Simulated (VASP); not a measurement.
BaTiO3: single point with PBEsol

BaTiO3:

```
Ba Ti O
1.0
     2.81725    1.62654    2.30838
    -2.81725    1.62654    2.30838
     0.00000   -3.25308    2.30838
Ba Ti O
1 1 3
Direct
  0.99764 0.99764 0.99764
  0.48660 0.48660 0.48660
  0.50955 0.50955 0.01586
  0.01586 0.50955 0.50955
  0.50955 0.01586 0.50955
```

* Program: VASP 6.6.1
* Task: single point
* Functional: PBEsol
* Potentials or basis: VASP PAW PBE potentials, release 64 (Ba_sv, Ti_sv, O)
* Cutoff: 600 eV
* k mesh: 9 × 9 × 9
* Occupations: gaussian, width 0.02 eV
* Spin: no spin polarisation
* Dipole correction: no
* Further INCAR settings: ALGO = Normal; EDIFF = 1e-06; NBANDS = 28

```yaml
Pressure: 1.8 GPa
Largest_force: 0.051 eV/Å
Band_gap_on_the_k_mesh: 2.30 eV (least direct gap 2.61 eV)
```

Forces on the atoms (eV/Å):
```
Ba   0.000  0.000  0.038
Ti   0.000  0.000  0.051
O    0.000  0.017 -0.030
O   -0.015 -0.009 -0.030
O    0.015 -0.009 -0.030
```

Levels at points of the mesh, in eV from the valence-band top:
```
           k point  band 16  band 17  band 18  band 19  band 20  band 21  band 22  band 23  band 24  band 25
(0.00, 0.00, 0.00)    -1.28    -1.07    -0.45    -0.32    -0.32     2.30     2.30     2.44     4.53     4.53
```

Run time: 3.2 min on 1 thread of Oxide Virtual Turin-like Processor (shared host), peak memory 0.27 GiB.

Caveat: the PAW data sets were made with another functional, which shifts forces and pressure a little; spin-orbit coupling is left out, which moves the levels of the heavy elements. A k mesh can miss the band edges.
